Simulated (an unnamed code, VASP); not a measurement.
# Two plane-wave programs on CaF2

```xyz
3
Lattice="0.0000 2.7310 2.7310 2.7310 0.0000 2.7310 2.7310 2.7310 0.0000" Properties=species:S:1:pos:R:3 pbc="T T T"
Ca    0.0000    0.0000    0.0000
F     4.0965    4.0965    4.0965
F     1.3655    1.3655    1.3655
```

Alike in both runs: functional PBE; k mesh 8 × 8 × 8; occupations fermi-dirac, width 0.02 eV; no spin polarisation.

|  | VASP | unnamed code |
| --- | --- | --- |
| version | VASP 6.6.1 | unnamed code |
| potentials or method | VASP PAW PBE potentials, release 64 (Ca_sv, F) | unnamed-code PAW |
| plane-wave cutoff (eV) | 600 | 420 |
| valence electrons in the cell | 24 | 24 |
| task | single point | band structure |

```csv
,VASP,unnamed code,unnamed code less VASP
gap on the k mesh at the Fermi level (eV),7.28,7.30,+0.020
least direct gap on the mesh (eV),7.54,7.56,+0.019
pressure (GPa),2.4,2.2,-0.23
```

Cost of the runs:

- unnamed code: 0.81 s of wall time on 2 threads of an AMD EPYC 7R13 (Zen 3), started by `dft run input.yaml --threads 2 --pin off --max-ram 29491MiB --backend cpu --events-out ev --progress --plain --runs-dir out`.

Each run was timed once on a host shared with other jobs, which can slow it. A run may also have computed things that aren't shown. The unnamed code was a development build.
